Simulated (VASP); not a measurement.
A run of VASP 6.6.1:

Contents of INCAR:

```
SYSTEM = InAs
ALGO = Normal
EDIFF = 1E-6
ENCUT = 400
GGA = PE
GGA_COMPAT = .FALSE.
ISIF = 2
ISMEAR = 0
LASPH = .TRUE.
LCHARG = .FALSE.
LREAL = .FALSE.
LWAVE = .FALSE.
NBANDS = 86
NELM = 120
PREC = Accurate
SIGMA = 0.1
```

File KPOINTS:

```
k-points
0
G
  8 6 2
  0 0 0
```

Contents of POSCAR:

```
InAs
1.0
    4.3743937299      0.0000000000      0.0000000000
    0.0000000000      6.1863269400      0.0000000000
    0.0000000000      0.0000000000     17.4975749196
In As
8 8
Direct
    0.0000000000      0.0000000000      0.0000000000
    0.5000000000      0.5000000000      0.1250000000
    1.0000000000      0.0000000000      0.2500000000
    0.5000000000      0.5000000000      0.3750000000
    0.0000000000      0.7500000000      0.6250000000
    0.5000000000      0.2500000000      0.5000000000
    0.0000000000      0.7500000000      0.8750000000
    0.5000000000      0.2500000000      0.7500000000
    0.0000000000      0.7500000000      0.1250000000
    0.5000000000      0.2500000000      0.0000000000
    0.0000000000      0.7500000000      0.3750000000
    0.5000000000      0.2500000000      0.2500000000
    1.0000000000      0.0000000000      0.5000000000
    0.5000000000      0.5000000000      0.6250000000
    1.0000000000      0.0000000000      0.7500000000
    0.5000000000      0.5000000000      0.8750000000
```

Potentials or basis: VASP PAW PBE potentials, release 64 (In_d, As).

The run is started by

```sh
$ cat potpaw_PBE.64/In_d/POTCAR potpaw_PBE.64/As/POTCAR > POTCAR
$ mpirun -np 1 vasp_std > vasp.out
```

Hardware: 1 thread of AMD EPYC 9R45 96-Core Processor (Zen 5), on a shared host.

Q: Estimate the wall time of this run.

A: Run time: 11 min on 1 thread of AMD EPYC 9R45 96-Core Processor (Zen 5), on a shared host, peak memory 0.84 GiB. Counts: scf iterations 15, k points 40.
